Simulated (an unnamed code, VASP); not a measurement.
# Ta2N in VASP and in the unnamed code

```
CELL_PARAMETERS angstrom
5.22886 0.00000 0.00000
-2.61443 4.52833 0.00000
0.00000 0.00000 4.88353
ATOMIC_POSITIONS crystal
Ta 0.66693 0.66693 0.75260
Ta 0.00000 0.33307 0.75260
Ta 0.33307 0.00000 0.75260
Ta 0.33307 0.33307 0.24740
Ta 0.00000 0.66693 0.24740
Ta 0.66693 0.00000 0.24740
N 0.66667 0.33333 0.50000
N 0.33333 0.66667 0.50000
N 0.00000 0.00000 0.00000
```

Alike in both runs: functional LDA; k mesh 9 × 9 × 8; occupations gaussian, width 0.1 eV; no spin polarisation.

The unnamed code relaxed the structure, and its values are those at the end. VASP's run is a single point on that final structure, the one shown.

|  | VASP | unnamed code |
| --- | --- | --- |
| version | VASP 6.6.1 | unnamed code |
| potentials or method | VASP PAW LDA potentials, release 64 (Ta_pv, N), cutoff 520 eV | scalar-relativistic, plane waves, PAW |
| valence electrons in the cell | 81 | 93 |

```tsv
	VASP	unnamed code	unnamed code less VASP
gap on the k mesh at the Fermi level (eV)	none	none	-
pressure (GPa)	1.6	0.0	-1.59
rms of the force components (eV/Å)	0.008	0.001	-0.0072
```

LDA's correlation is that of Perdew and Zunger in VASP and of Perdew and Wang (1992) in the unnamed code. A gap of «none» marks a metal or a gap that the smearing closes. VASP's potentials hold 81 valence electrons a cell and the unnamed code's 93, so a difference there can come from the potentials and not from the codes.

Neither program's run includes spin-orbit coupling.

Cost of the runs:

|  | VASP | unnamed code |
| --- | --- | --- |
| wall time | not given | 41 s |
| run on | 1 core | 4 threads |
| processor | AMD EPYC 9R14 (Zen 4) | AMD EPYC 7R43 (Zen 3) |
| launch command | `mpirun -np 1 vasp_std > vasp.out` | `dft run input.yaml --threads 4 --pin off --max-ram 8192MiB --backend cpu --events-out ev --progress --plain --runs-dir out` |

Each run was timed once on a shared host, so it is rough. The unnamed code's time covers its whole relaxation, of 4 steps. The unnamed code was a development build.
